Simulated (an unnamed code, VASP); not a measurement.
**AlN in VASP and in the unnamed code**

Contents of INCAR:

```
SYSTEM = AlN
PREC = Accurate
ENCUT = 600
EDIFF = 1E-6
ISMEAR = -1
SIGMA = 0.05
LREAL = .FALSE.
LASPH = .TRUE.
NELM = 120
ALGO = Normal
ISIF = 2
LWAVE = .FALSE.
LCHARG = .FALSE.
GGA = PE
NBANDS = 11
GGA_COMPAT = .FALSE.
```

Contents of KPOINTS:

```
regular mesh
0
G
  10 10 10
  0 0 0
```

File POSCAR:

```
AlN
1.0
    0.0000000000      2.0172269204      2.6223949965
    2.0172269204      0.0000000000      2.6223949965
    2.0172269204      2.0172269204      0.0000000000
Al N
1 1
Direct
    0.0000000000      0.0000000000      0.0000000000
    0.7500000000      0.7500000000      0.7500000000
```

Input for the unnamed code:

```yaml
crystal:
  lattice:
    - [0.0, 2.0172269169, 2.6223949919]
    - [2.0172269169, 0.0, 2.6223949919]
    - [2.0172269169, 2.0172269169, 0.0]
  atoms:
    - { symbol: Al, position: [0.0, 0.0, 0.0] }
    - { symbol: "N", position: [0.75, 0.75, 0.75] }
basis:
  ecutwfc: 420
kpoints:
  mp_grid: { grid: [10, 10, 10] }
hamiltonian:
  xc: pbe
scf:
  occupations: { method: gaussian, width: 0.05 }
output:
  forces: true
  eigenvalues: true
  stress: true
```

Alike in both runs: task single point; functional PBE; k mesh 10 × 10 × 10; no spin polarisation.

|  | VASP | unnamed code |
| --- | --- | --- |
| version | VASP 6.6.1 | unnamed code |
| potentials or method | VASP PAW PBE potentials, release 64 (Al, N) | scalar-relativistic, plane waves, PAW |
| plane-wave cutoff (eV) | 600 | 420 |
| occupations | fermi-dirac, width 0.05 eV | gaussian, width 0.05 eV |
| valence electrons in the cell | 8 | 8 |

The unnamed code gave:

| Item | Value |
| --- | --- |
| gap on the k mesh at the Fermi level (eV) | 2.21 |
| pressure (GPa) | -3.3 |
| traceless stress, the component that is largest in VASP (GPa) | -45.49 |

Question: Estimate VASP's values.

Answer: gap on the k mesh at the Fermi level (eV): 2.20; pressure (GPa): -3.6; traceless stress, the component that is largest in VASP (GPa): -45.63.

Cost of the runs:

- unnamed code: 3.3 s of wall time on 1 thread of an Arm Neoverse N1, started by `dft run input.yaml --threads 1 --pin off --max-ram 2560MiB --backend cpu --events-out ev --progress --plain --runs-dir out`.

Each time is that of a single run on a shared host, so it is rough. A run may also have computed things that aren't shown. The unnamed code was a development build. These times show the scale of the cost.
